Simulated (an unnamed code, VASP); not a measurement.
One calculation of NbI, two programs

The input INCAR:

```
  ALGO = Normal
  EDIFF = 1E-6
  EDIFFG = -0.01
  ENCUT = 600
  GGA = PE
  IBRION = 2
  ISIF = 3
  ISMEAR = 0
  LASPH = T
  LCHARG = F
  LREAL = F
  LWAVE = F
  NELM = 60
  NSW = 100
  PREC = Accurate
  SIGMA = 0.1
```

File KPOINTS:

```
k-points
0
Gamma
  12 12 8
```

Contents of POSCAR:

```
NbI
1.0
    4.7545349301      0.0000000000      0.0000000000
   -2.3772674651      4.1175480327      0.0000000000
    0.0000000000      0.0000000000      5.7825518284
Nb I
2 2
Direct
    0.3333333333      0.6666666667      0.2500000000
    0.6666666667      0.3333333333      0.7500000000
    0.3333333333      0.6666666667      0.7500000000
    0.6666666667      0.3333333333      0.2500000000
```

Input for the unnamed code:

```yaml
crystal:
  lattice:
    - [4.7545349301, 0.0, 0.0]
    - [-2.3772674651, 4.1175480327, 0.0]
    - [0.0, 0.0, 5.7825518284]
  atoms:
    - { symbol: Nb, position: [0.3333333333, 0.6666666667, 0.25] }
    - { symbol: Nb, position: [0.6666666667, 0.3333333333, 0.75] }
    - { symbol: I, position: [0.3333333333, 0.6666666667, 0.75] }
    - { symbol: I, position: [0.6666666667, 0.3333333333, 0.25] }
basis:
  ecutwfc: 420
kpoints:
  mp_grid: { grid: [12, 12, 8] }
hamiltonian:
  xc: pbe
scf:
  occupations: { method: gaussian, width: 0.1 }
output:
  forces: true
  stress: true
  eigenvalues: true
relax:
  adjacent_minimum: "off"
  f_tol: 0.01
  max_steps: 80
  cell: { stress_tol: 0.05 }
```

Alike in both runs: task relaxation of cell and atoms; functional PBE; k mesh 12 × 12 × 8; occupations gaussian, width 0.1 eV; no spin polarisation.

|  | VASP | unnamed code |
| --- | --- | --- |
| version | VASP 6.6.1 | unnamed code |
| potentials or method | VASP PAW PBE potentials, release 64 (Nb_sv, I) | scalar-relativistic, plane waves, PAW |
| plane-wave cutoff (eV) | 600 | 420 |
| valence electrons in the cell | 40 | 60 |

|  | VASP | unnamed code | unnamed code less VASP |
| --- | --- | --- | --- |
| gap on the k mesh at the Fermi level, each at its own relaxed structure (eV) | none | none | - |
| relaxed volume (Å³/atom) | 28.20 | 28.28 | +0.076 |
| relaxed length of the cell vector where the two differ most in proportion (Å) | 4.749 | 4.754 | +0.0046 |

A gap of «none» marks a metal or a gap that the smearing closes. VASP's potentials hold 40 valence electrons a cell and the unnamed code's 60, so a difference there can come from the potentials and not from the codes.

Spin-orbit coupling is off throughout.

Run times:

|  | unnamed code | VASP |
| --- | --- | --- |
| wall time | 85 s | not given |
| run on | 1 thread | 1 core |
| processor | Arm Neoverse V1 | Intel Xeon 6975P-C (Granite Rapids) |
| launch command | `dft run input.yaml --threads 1 --pin off --max-ram 2560MiB --backend cpu --events-out ev --progress --plain --runs-dir out` | `mpirun -np 1 vasp_std > vasp.out` |

Each run was timed once on a host shared with other jobs, which can slow it. The unnamed code's time covers its whole relaxation, of 4 steps. The unnamed code was a development build. These times show the scale of the cost.
